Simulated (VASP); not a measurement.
Input of a VASP 6.6.1 run:

File INCAR:

```
PREC = Accurate
ENCUT = 500
EDIFF = 1E-6
ISMEAR = 0
SIGMA = 0.2
LREAL = F
LASPH = T
NELM = 120
ALGO = Normal
ISIF = 2
LWAVE = F
LCHARG = F
GGA = PE
NBANDS = 30
GGA_COMPAT = F
```

KPOINTS

```
regular mesh
0
Gamma
  5 5 2
```

Contents of POSCAR:

```
B3P2
1.0
    3.0576347199      0.0000000000      0.0000000000
   -1.5288173600      2.6479893430      0.0000000000
    0.0000000000      0.0000000000     12.8809622265
B P
6 4
Direct
    0.6666666667      0.3333333333     -0.0083219792
    0.3333333333      0.6666666667      1.0083219792
    0.6666666667      0.3333333333      0.5083219792
    0.3333333333      0.6666666667      0.4916780208
    0.0000000000      0.0000000000      0.2500000000
    0.0000000000      0.0000000000      0.7500000000
    0.3333333333      0.6666666667      0.1570006911
    0.6666666667      0.3333333333      0.6570006911
    0.3333333333      0.6666666667      0.3429993089
    0.6666666667      0.3333333333      0.8429993089
```

Potentials or basis: VASP PAW PBE potentials, release 64 (B, P).

Run with:

```sh
$ cat potpaw_PBE.64/B/POTCAR potpaw_PBE.64/P/POTCAR > POTCAR
$ mpirun -np 1 vasp_std > vasp.out
```

Predict the largest force.

0.038 eV/Å.

Estimate the pressure.

-0.2 GPa.

Forces on the atoms (eV/Å):
```
B    0.000  0.000  0.005
B    0.000  0.000 -0.005
B    0.000  0.000 -0.005
B    0.000  0.000  0.005
B    0.000  0.000  0.000
B    0.000  0.000  0.000
P    0.000  0.000  0.038
P    0.000  0.000  0.038
P    0.000  0.000 -0.038
P    0.000  0.000 -0.038
```

Caveat: the k points lie up to 0.47 Å⁻¹ apart, too coarse for converged energies and pressures of a metal.

The PBE single point behind this (10 atoms in its input) needed 24 s on one MPI rank of Intel Xeon (Emerald Rapids). The host was shared, so the time is rough.
